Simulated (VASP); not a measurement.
A run of VASP 6.6.1 is set up as follows.

POSCAR

```
Si
1.0
   -1.6269149300      1.6269149300      1.3203298500
    1.6269149300     -1.6269149300      1.3203298500
    1.6269149300      1.6269149300     -1.3203298500
Si
1
Direct
    0.0000000000      0.0000000000      0.0000000000
```

File INCAR.step1:

```
PREC     = Accurate       # precision mode
ENCUT    = 520            # plane-wave cutoff, eV
EDIFF    = 1E-5           # SCF threshold, eV
ISMEAR   = -1             # smearing method
SIGMA    = 0.05           # smearing width, eV
LREAL    = F              # projectors in reciprocal space
LASPH    = T              # aspherical terms in the spheres
NELM     = 100            # most SCF steps
ALGO     = Normal         # electronic algorithm
ISIF     = 2              # what is computed and relaxed
LWAVE    = T              # write WAVECAR
LCHARG   = F              # write CHGCAR
NBANDS   = 8              # bands
GGA      = PE             # functional
```

The input INCAR.step2:

```
PREC     = Accurate       # precision mode
ENCUT    = 520            # plane-wave cutoff, eV
EDIFF    = 1E-6           # SCF threshold, eV
ISMEAR   = -1             # smearing method
SIGMA    = 0.05           # smearing width, eV
LREAL    = F              # projectors in reciprocal space
LASPH    = T              # aspherical terms in the spheres
NELM     = 100            # most SCF steps
ALGO     = Normal         # electronic algorithm
ISIF     = 2              # what is computed and relaxed
LWAVE    = F              # write WAVECAR
LCHARG   = F              # write CHGCAR
GGA      = PE             # functional
LHFCALC  = T              # exact exchange
AEXX     = 0.25           # exact-exchange fraction
PRECFOCK = Normal       
NBANDS   = 8              # bands
ISTART   = 1
```

File KPOINTS:

```
regular mesh
0
Gamma
  7 7 7
```

Potentials or basis: VASP PAW PBE potentials, release 64 (Si).

Command:

```console
$ cat potpaw_PBE.64/Si/POTCAR > POTCAR
$ cp INCAR.step1 INCAR
$ mpirun -np 1 vasp_std > vasp.out
$ cp INCAR.step2 INCAR
$ mpirun -np 1 vasp_std > vasp.out
```

(1) Predict the pressure.

(2) What does it give for the band gap on the k mesh?

Answers

(1) 0.7 GPa.

(2) zero (bands 2 and 3 overlap by 14.87 eV).

Caveat: the k points lie up to 0.44 Å⁻¹ apart, too coarse for converged energies and pressures of a metal; the PAW data sets were made with another functional, which shifts forces and pressure a little.

Timing: the PBE0 single point behind this took 3 min of wall time on one MPI rank of AMD EPYC 9R45 (Zen 5). The host was shared with other jobs.
